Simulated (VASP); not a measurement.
The system is KBr.

```
K Br
1.0
     0.00000    3.30244    3.26545
     3.30244    0.00000    3.26545
     3.30244    3.30244    0.00000
K Br
1 1
Direct
  0.00000 0.00000 0.00000
  0.50000 0.50000 0.50000
```

This cell differs from its parent crystal: uniaxial z strain -1.1%.

Base run:

| Item | Value |
| --- | --- |
| Program | VASP 6.6.1 |
| Functional | r2SCAN |
| Potentials or basis | VASP PAW PBE potentials, release 64 (K_sv, Br) |
| Cutoff | 520 eV |
| k mesh | 6 × 6 × 6 |
| Occupations | gaussian, width 0.01 eV |
| Spin | no spin polarisation |

Its results: band gap on the k mesh 5.10 eV; pressure 0.2 GPa.

Task: The run is repeated on the same cell with these changes: functional from r2SCAN to PBE; occupations from gaussian, width 0.01 eV to fermi-dirac, width 0.02 eV. What comes out?

Result: Band gap on the k mesh 4.45 eV; pressure 0.9 GPa.

Caveats: the PAW data sets were made with another functional, which shifts forces and pressure a little (at least some runs).

Wall time of the runs with 2 atoms in the input: PBE single point, 48 s; r2SCAN single point, 3.6 min. They ran on one MPI rank of AMD EPYC 7R43 (Zen 3). Launch command: `mpirun -np 1 vasp_std > vasp.out`. This isn't a like-for-like benchmark. The hosts were shared with other jobs, which can slow a run.
